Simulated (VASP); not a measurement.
BaO:

```xyz
2
Lattice="0.0000 2.7867 2.7867 2.7867 0.0000 2.7867 2.7867 2.7867 0.0000" Properties=species:S:1:pos:R:3 pbc="T T T"
Ba    0.0000    0.0000    0.0000
O     2.7867    2.7867    2.7867
```

- Program: VASP 6.6.1
- Task: relaxation of cell and atoms
- Functional: PBEsol
- Potentials or basis: VASP PAW PBE potentials, release 64 (Ba_sv, O)
- Cutoff: 600 eV
- k mesh: 8 × 8 × 8
- Occupations: gaussian, width 0.02 eV
- Spin: no spin polarisation

At the start: pressure -1.6 GPa; volume 21.64 Å³/atom.

Problem. Where does the relaxation end?

Solution. Over 3 steps the energy falls by 2.5 meV/atom and the volume is 21.16 Å³/atom (-2.2 %); space group Fm-3m (No. 225, to 0.1 Å) before and after.

Step by step:
```csv
step,energy change (eV),largest force (eV/Å),pressure (GPa),volume (Å³)
1,0.0000,0.0000,-1.63,43.28
2,-0.0041,0.0000,0.75,41.91
3,-0.0050,0.0000,0.00,42.32
```

Final structure:
```xyz
2
Lattice="0.0000 2.7658 2.7658 2.7658 0.0000 2.7658 2.7658 2.7658 0.0000" Properties=species:S:1:pos:R:3 pbc="T T T"
Ba    0.0000    0.0000    0.0000
O     2.7658    2.7658    2.7658
```

Caveat: the PAW data sets were made with another functional, which shifts forces and pressure a little.

The PBEsol cell relaxation behind this (2 atoms in its input) took 25 s (wall time) on one MPI rank of Intel Xeon Platinum 8488C (Sapphire Rapids). Command: `mpirun -np 1 vasp_std > vasp.out`. The host was shared with other jobs, which can slow a run.
